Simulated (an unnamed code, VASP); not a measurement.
## One calculation of Zn, two programs

```
CELL_PARAMETERS angstrom
2.65589 0.00000 0.00000
-1.32794 2.30006 0.00000
0.00000 0.00000 4.93016
ATOMIC_POSITIONS crystal
Zn 0.33333 0.66667 0.25000
Zn 0.66667 0.33333 0.75000
```

Change from the starting cell: volume scaled by 0.99.

Alike in both runs: task single point; functional PBE; k mesh 18 × 18 × 8; occupations fermi-dirac, width 0.03 eV; no spin polarisation.

|  | VASP | unnamed code |
| --- | --- | --- |
| version | VASP 6.6.1 | unnamed code |
| potentials or method | VASP PAW PBE potentials, release 64 (Zn), cutoff 520 eV | all-electron LAPW, scalar-relativistic |

|  | VASP | unnamed code | unnamed code less VASP |
| --- | --- | --- | --- |
| pressure (GPa) | 0.7 | 0.4 | -0.34 |
| traceless stress, the component that is largest in VASP (GPa) | 0.53 | 0.64 | +0.111 |

The unnamed code ran all-electron here, and VASP with PAW potentials.

Time and hardware:

|  | VASP | unnamed code |
| --- | --- | --- |
| wall time | not given | 51 s |
| run on | 1 core | 1 thread |
| processor | Intel Xeon Platinum 8259CL (Skylake/Cascade Lake) | Arm Neoverse V1 |
| launch command | `mpirun -np 1 vasp_std > vasp.out` | `dft run input.yaml --threads 1 --pin off --max-ram 3072MiB --backend cpu --events-out ev --progress --plain --runs-dir out` |

Each time is that of a single run on a shared host, so it is rough. A time includes anything else that the run computed. The unnamed code was a development build.
